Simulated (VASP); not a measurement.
# MgB (Pm-3m) in VASP: notebook, part 3 of 3

VASP 6.6.1.

## (4) Density of states, PBE

Input file POSCAR:

```
MgB
1.0
    2.8951500000      0.0000000000      0.0000000000
    0.0000000000      2.8951500000      0.0000000000
    0.0000000000      0.0000000000      2.8951500000
Mg B
1 1
Direct
    0.0000000000      0.0000000000      0.0000000000
    0.5000000000      0.5000000000      0.5000000000
```

Input file INCAR.step1:

```
ALGO = Normal ; EDIFF = 1E-7
ENCUT = 520 ; GGA = PE
ISIF = 2 ; ISMEAR = -1
LASPH = True ; LCHARG = True
LREAL = False ; LWAVE = False
NBANDS = 10 ; NELM = 100
PREC = Accurate ; SIGMA = 0.05
```

Input file KPOINTS.step1:

```
k-points
0
Gamma
  9 9 9
```

Input file INCAR.step2:

```
ALGO = Normal ; EDIFF = 1E-7
ENCUT = 520 ; GGA = PE
ICHARG = 11 ; ISIF = 2
ISMEAR = -5 ; LASPH = True
LCHARG = False ; LORBIT = 10
LREAL = False ; LWAVE = False
NEDOS = 1001 ; NELM = 100
PREC = Accurate ; SIGMA = 0.05
```

Input file KPOINTS.step2:

```
k-points
0
Gamma
  14 14 14
```

Potentials or basis: VASP PAW PBE potentials, release 64 (Mg, B).

Command:

```console
> cat potpaw_PBE.64/Mg/POTCAR potpaw_PBE.64/B/POTCAR > POTCAR
> cp INCAR.step1 INCAR
> cp KPOINTS.step1 KPOINTS
> mpirun -np 1 vasp_std > vasp.out
> cp INCAR.step2 INCAR
> cp KPOINTS.step2 KPOINTS
> mpirun -np 1 vasp_std > vasp.out
```

OUTCAR:

```text
EDIFF = 1E-7
   ENCUT = 520
   GGA = PE
   ICHARG = 11
   ISIF = 2
   ISMEAR = -5
   LASPH = True
   LORBIT = 10
   LREAL = False
   NELM = 100
   PREC = Accurate

 ion  position               nearest neighbor table
   1  0.000  0.000  0.000-   2 2.51   2 2.51   2 2.51   2 2.51   2 2.51   2 2.51   2 2.51   2 2.51

   2  0.500  0.500  0.500-   1 2.51   1 2.51   1 2.51   1 2.51   1 2.51   1 2.51   1 2.51   1 2.51

  LATTYP: Found a simple cubic cell.
 ALAT       =     2.8951500000

  Lattice vectors:

 A1 = (   2.8951500000,   0.0000000000,   0.0000000000)
 A2 = (   0.0000000000,   2.8951500000,   0.0000000000)
 A3 = (   0.0000000000,   0.0000000000,   2.8951500000)

Analysis of symmetry for initial positions (statically):
=====================================================================
 Subroutine PRICEL returns:
 Original cell was already a primitive cell.

 Routine SETGRP: Setting up the symmetry group for a
 simple cubic supercell.

 Subroutine GETGRP returns: Found 48 space group operations
 (whereof 48 operations were pure point group operations)
 out of a pool of 48 trial point group operations.

The static configuration has the point symmetry O_h .

Analysis of symmetry for dynamics (positions and initial velocities):
=====================================================================
 Subroutine PRICEL returns:
 Original cell was already a primitive cell.

 Routine SETGRP: Setting up the symmetry group for a
 simple cubic supercell.

 Subroutine GETGRP returns: Found 48 space group operations
 (whereof 48 operations were pure point group operations)
 out of a pool of 48 trial point group operations.

The dynamic configuration has the point symmetry O_h .

 Subroutine INISYM returns: Found 48 space group operations
 (whereof 48 operations are pure point group operations),
 and found     1 'primitive' translations

----------------------------------------------------------------------------------------

                                     Primitive cell

  volume of cell :      24.2668

  direct lattice vectors                    reciprocal lattice vectors
     2.895150000  0.000000000  0.000000000     0.345405247  0.000000000  0.000000000
     0.000000000  2.895150000  0.000000000     0.000000000  0.345405247  0.000000000
     0.000000000  0.000000000  2.895150000     0.000000000  0.000000000  0.345405247

  length of vectors
     2.895150000  2.895150000  2.895150000     0.345405247  0.345405247  0.345405247

  position of ions in fractional coordinates (direct lattice)
     0.000000000  0.000000000  0.000000000
     0.500000000  0.500000000  0.500000000

  ion indices of the primitive-cell ions
   primitive index   ion index
                 1           1
                 2           2

----------------------------------------------------------------------------------------

 KPOINTS: k-points

Automatic generation of k-mesh.
 Grid dimensions read from file:
 generate k-points for:   14   14   14

 Generating k-lattice:

  Cartesian coordinates                     Fractional coordinates (reciprocal lattice)
     0.024671803  0.000000000  0.000000000     0.071428571  0.000000000  0.000000000
     0.000000000  0.024671803  0.000000000     0.000000000  0.071428571  0.000000000
     0.000000000  0.000000000  0.024671803     0.000000000  0.000000000  0.071428571

  Length of vectors
     0.024671803  0.024671803  0.024671803

  Shift w.r.t. Gamma in fractional coordinates (k-lattice)
     0.000000000  0.000000000  0.000000000

 TETIRR: Found   1360 inequivalent tetrahedra from    16464

 Subroutine IBZKPT returns following result:
 ===========================================

 Found    120 irreducible k-points:

 Following reciprocal coordinates:
            Coordinates               Weight
  0.000000  0.000000  0.000000      1.000000
  0.071429  0.000000  0.000000      6.000000
  0.142857  0.000000  0.000000      6.000000
  0.214286  0.000000  0.000000      6.000000
  0.285714  0.000000  0.000000      6.000000
  0.357143  0.000000  0.000000      6.000000
[... 16 lines left out ...]
  0.285714  0.214286  0.000000     24.000000
  0.357143  0.214286  0.000000     24.000000
 [... further k-points ...]
   k-points           NKPTS =    120   k-points in BZ     NKDIM =    120   number of bands    NBANDS=      6
   number of dos      NEDOS =   1001   number of ions     NIONS =      2
   total plane-waves  NPLWV =  13824
   dimension x,y,z NGX =    24 NGY =   24 NGZ =   24
   dimension x,y,z NGXF=    48 NGYF=   48 NGZF=   48
   ions per type =               1   1
   NGX,Y,Z   is equivalent  to a cutoff of  13.78, 13.78, 13.78 a.u.
   NGXF,Y,Z  is equivalent  to a cutoff of  27.56, 27.56, 27.56 a.u.
 SYSTEM =  unknown system
   PREC   = accura    normal or accurate (medium, high low for compatibility)
   ISTART =      0    job   : 0-new  1-cont  2-samecut
   ICHARG =     11    charge: 1-file 2-atom 10-const
   ISPIN  =      1    spin polarized calculation?
   LNONCOLLINEAR =      F non collinear calculations
   LSORBIT =      F    spin-orbit coupling
   LASPH  =      T    aspherical Exc in radial PAW
   ENCUT  =  520.0 eV  38.22 Ry    6.18 a.u.   5.38  5.38  5.38*2*pi/ulx,y,z
   NELM   =    100;   NELMIN=  2; NELMDL=  0     # of ELM steps
   EDIFF  = 0.1E-06   stopping-criterion for ELM
   LREAL  =      F    real-space projection
   EDIFFG = 0.1E-05   stopping-criterion for IOM
   NSW    =      0    number of steps for IOM
   IBRION =     -1    ionic relax: 0-MD 1-quasi-New 2-CG
   NFREE  =      0    steps in history (QN), initial steepest desc. (CG)
   ISIF   =      2    stress and relaxation
   ISYM   =      2    0-nonsym 1-usesym 2-fastsym
   POTIM  = 0.5000    time-step for ionic-motion
   TEBEG  =    0.0;   TEEND  =   0.0 temperature during run
   PSTRESS=    0.0 pullay stress
   NELECT =       5.0000    total number of electrons
   NUPDOWN=      -1.0000    fix difference up-down
   EMIN   =  10.00;   EMAX   =-10.00  energy-range for DOS
   EFERMI =   0.00;   METHOD = LEGACY
   ISMEAR =    -5;   SIGMA  =   0.05  broadening in eV -4-tet -1-fermi 0-gaus
   EFERMI_NEDOS =   21; number of points for ismear=-14 and -15
   IALGO  =     38    algorithm
   IMIX   =      4    mixing-type and parameters
     AMIX     =   0.40;   BMIX     =  1.00
     AMIX_MAG =   1.60;   BMIX_MAG =  1.00
  volume/ion in A,a.u.               =      12.13        81.88
  Fermi-wavevector in a.u.,A,eV,Ry     =   0.966927  1.827227 12.720742  0.934948
  Thomas-Fermi vector in A             =   2.096770
   LORBIT       =     10    0 simple, 1 ext, 2 COOP (PROOUT), +10 PAW based schemes
   GGA     = PE    functional components
   LHFCALC =     F    Hartree Fock is set to
   AEXX    =    0.0000 exact exchange contribution
   IVDW    =     0    specifies the selected vdW correction
   LEPSILON=     F    determine dielectric tensor
   LRPA    =     F    only Hartree local field effects (RPA)
 non-spin polarized calculation
 Fermi weights with tetrahedron method with Bloechl corrections
  energy-cutoff  :      520.00
  volume of cell :       24.27
 maximum number of plane-waves:       672
 NGX is ok and might be reduce to    24

 number of electron       5.0000000 magnetization

 Free energy of the ion-electron system (eV)
  ---------------------------------------------------
  ext. energy  EPLUGINS =         0.00000000
  ---------------------------------------------------
  free energy    TOTEN  =        -6.61524159 eV

  energy without entropy =       -6.61524159  energy(sigma->0) =       -6.61524159

 E-fermi :   4.6399     XC(G=0): -10.3589

 val. band max:        4.7019008563   @ k =   0.2857   0.2143   0.2143
 cond. band min:       4.4595350904   @ k =   0.2143   0.2143   0.0714
 fundamental gap:     -0.2423657659
 Fermi energy:         4.6399178647

 k-point     1 :       0.0000    0.0000    0.0000
  band No.  band energies     occupation
      1      -6.1544      2.00000
      2       7.1148      0.00000
      3       7.1148      0.00000
      4       7.1148      0.00000
      5      11.6330      0.00000
      6      11.6330      0.00000
[... 199 lines left out ...]
 k-point    24 :       0.3571    0.2143    0.0000
  band No.  band energies     occupation
      1      -3.5374      2.00000
      2       1.2365      2.00000
      3       4.9665      0.40763
      4       8.4314      0.00000
      5      11.6557      0.00000
      6      14.8975      0.00000

 [... further k-points ...]
[... 5 lines left out ...]
  --------------------------------------------------------------------------------------
  -------------------------------------------------------------------------------------
  Total       -0.0695670     -0.0695670     -0.0695670      0.0000000      0.0000000     -0.0000000
  in kB       -4.5930454     -4.5930454     -4.5930454      0.0000000      0.0000000     -0.0000000
  external PRESSURE =      -4.5930454 kB  Pullay stress =       0.0000000 kB

 VOLUME and BASIS-vectors are now :
 -----------------------------------------------------------------------------
  energy-cutoff  :      520.00
  volume of cell :       24.27
      direct lattice vectors                 reciprocal lattice vectors
     2.895150000  0.000000000  0.000000000     0.345405247  0.000000000  0.000000000
     0.000000000  2.895150000  0.000000000     0.000000000  0.345405247  0.000000000
     0.000000000  0.000000000  2.895150000     0.000000000  0.000000000  0.345405247

 POSITION                                       TOTAL-FORCE (eV/Angst)
 -----------------------------------------------------------------------------------
      0.00000      0.00000      0.00000         0.000000      0.000000      0.000000
      1.44758      1.44758      1.44758         0.000000      0.000000      0.000000
 -----------------------------------------------------------------------------------
    total drift:                                0.000000     -0.000000     -0.000000

  FREE ENERGIE OF THE ION-ELECTRON SYSTEM (eV)
  ---------------------------------------------------
  free  energy   TOTEN  =        -6.6152415949 eV

  energy  without entropy=       -6.6152415949  energy(sigma->0) =       -6.61524159

 total charge

# of ion       s       p       d       tot
------------------------------------------
    1        0.175   0.177   0.053   0.405
    2        0.750   0.846   0.000   1.596
--------------------------------------------------
tot          0.926   1.023   0.053   2.001
```

OSZICAR.step1:

```text
N       E                     dE             d eps       ncg     rms          rms(c)
DAV:   1     0.117408668141E+01    0.11741E+01   -0.19533E+03   764   0.347E+02
DAV:   2    -0.666853864407E+01   -0.78426E+01   -0.76944E+01   864   0.582E+01
DAV:   3    -0.682008722130E+01   -0.15155E+00   -0.15111E+00   894   0.662E+00
DAV:   4    -0.682041118198E+01   -0.32396E-03   -0.32395E-03   848   0.316E-01
DAV:   5    -0.682041217565E+01   -0.99367E-06   -0.99390E-06   834   0.170E-02    0.181E+00
DAV:   6    -0.666694406144E+01    0.15347E+00   -0.18654E-01   748   0.163E+00    0.971E-01
DAV:   7    -0.662489650266E+01    0.42048E-01   -0.11855E-01   780   0.132E+00    0.326E-01
DAV:   8    -0.662293287069E+01    0.19636E-02   -0.24000E-03   806   0.405E-01    0.322E-02
DAV:   9    -0.662293086666E+01    0.20040E-05   -0.11021E-05   838   0.203E-02    0.193E-02
DAV:  10    -0.662293169034E+01   -0.82368E-06   -0.96534E-07   888   0.523E-03    0.131E-03
DAV:  11    -0.662293157527E+01    0.11507E-06   -0.52509E-08   518   0.134E-03    0.261E-04
DAV:  12    -0.662293156129E+01    0.13974E-07   -0.21500E-09   422   0.326E-04
   1 F= -.66229316E+01 E0= -.66195546E+01  d E =-.675391E-02
```

Wall time 35 s (1 thread of AMD EPYC 7R13, shared host); peak memory 0.12 GiB.

What came out:

```yaml
Valence_electrons_inside_the_program's_atomic_spheres: Mg 0.41; B 1.60
```

Caveat: tetrahedron occupations give inexact forces and stress in metals.

## (5) Elastic constants, LDA

Input file INCAR:

```
SYSTEM = MgB
  PREC = Accurate
  ENCUT = 600
  EDIFF = 1E-8
  ISMEAR = -1
  SIGMA = 0.05
  LREAL = .FALSE.
  LASPH = .TRUE.
  NELM = 100
  ALGO = Normal
  ISIF = 3
  LWAVE = .FALSE.
  LCHARG = .FALSE.
  GGA = CA
  IBRION = 6
  NFREE = 2
  POTIM = 0.015
  NSW = 1
```

Input file KPOINTS:

```
regular mesh
0
G
  8 8 8
  0 0 0
```

POSCAR is that of step 4.

Potentials or basis: VASP PAW LDA potentials, release 64 (Mg, B).

Command:

```console
> cat potpaw_LDA.64/Mg/POTCAR potpaw_LDA.64/B/POTCAR > POTCAR
> mpirun -np 1 vasp_std > vasp.out
```

Run time: 78 s. Hardware: 1 thread of Intel Xeon 6975P-C, shared host; peak memory 0.19 GiB.

The run converged. Its results:

| Quantity | Value |
| --- | --- |
| Elastic constants C11, C12, C44 | 96, 53, 40 GPa |
| Voigt bulk modulus | 67 GPa |
| Highest phonon frequency at Γ, LO-TO splitting left out | 372 cm⁻¹ |

Phonon frequencies in cm⁻¹ (negative: imaginary):
```tsv
q point	frequencies
(0.000, 0.000, 0.000)	0 0 0 372 372 372
```

Elastic tensor in Voigt notation (GPa, in the Cartesian axes of the cell as first typed):
```
96 53 53  0  0  0
53 96 53  0  0  0
53 53 96  0  0  0
 0  0  0 40  0  0
 0  0  0  0 40  0
 0  0  0  0  0 40
```

Clamped-ion elastic tensor (GPa):
```
96 53 53  0  0  0
53 96 53  0  0  0
53 53 96  0  0  0
 0  0  0 40  0  0
 0  0  0  0 40  0
 0  0  0  0  0 40
```

On the elastic constants: the cell is under a tension of 5.4 GPa (a pressure of −5.4 GPa), the mean of the first three numbers on OUTCAR's first "in kB" line. That line isn't among those quoted here. By the convention of its IBRION = 6 tables, VASP leaves the pressure out of the nine constants of the upper-left block (C11, C12, …, C33). The slopes of stress against strain, which give the moduli and decide stability, include it. So 5.4 GPa was taken from those nine, and the others, such as C44, are unchanged. That makes C11 96 GPa in place of 102, and the Voigt bulk modulus 67 GPa in place of 73.

Caveat: the cell is under stress, which shifts elastic constants.

## (6) Elastic constants, PBE

Input file INCAR:

```
SYSTEM = MgB
  ALGO = Normal
  EDIFF = 1E-8
  ENCUT = 600
  GGA = PE
  IBRION = 6
  ISIF = 3
  ISMEAR = -1
  LASPH = .TRUE.
  LCHARG = .FALSE.
  LREAL = .FALSE.
  LWAVE = .FALSE.
  NBANDS = 10
  NELM = 80
  NFREE = 2
  NSW = 1
  POTIM = 0.015
  PREC = Accurate
  SIGMA = 0.05
```

Input file KPOINTS:

```
k-points
0
G
  7 7 7
  0 0 0
```

POSCAR is that of step 5.

Potentials or basis: VASP PAW PBE potentials, release 64 (Mg, B).

Command:

```console
> cat potpaw_PBE.64/Mg/POTCAR potpaw_PBE.64/B/POTCAR > POTCAR
> mpirun -np 1 vasp_std > vasp.out
```

It took 80 s on 1 thread of Intel Xeon Platinum 8375C at 2.90GHz (Ice Lake), shared host; peak memory 0.18 GiB.

The run converged. Its results:

| Quantity | Value |
| --- | --- |
| Elastic constants C11, C12, C44 | 226, 20, 61 GPa |
| Voigt bulk modulus | 89 GPa |
| Highest phonon frequency at Γ, LO-TO splitting left out | 389 cm⁻¹ |

Phonon frequencies in cm⁻¹ (negative: imaginary):
```tsv
q point	frequencies
(0.000, 0.000, 0.000)	0 0 0 389 389 389
```

Elastic tensor in Voigt notation (GPa, in the Cartesian axes of the cell as first typed):
```
226  20  20   0   0   0
 20 226  20   0   0   0
 20  20 226   0   0   0
  0   0   0  61   0   0
  0   0   0   0  61   0
  0   0   0   0   0  61
```

Clamped-ion elastic tensor (GPa):
```
226  20  20   0   0   0
 20 226  20   0   0   0
 20  20 226   0   0   0
  0   0   0  61   0   0
  0   0   0   0  61   0
  0   0   0   0   0  61
```

On the elastic constants: here the cell is under a pressure of 0.34 GPa, so 0.34 GPa was added to the nine constants of the upper-left block (C11, C12, …, C33).
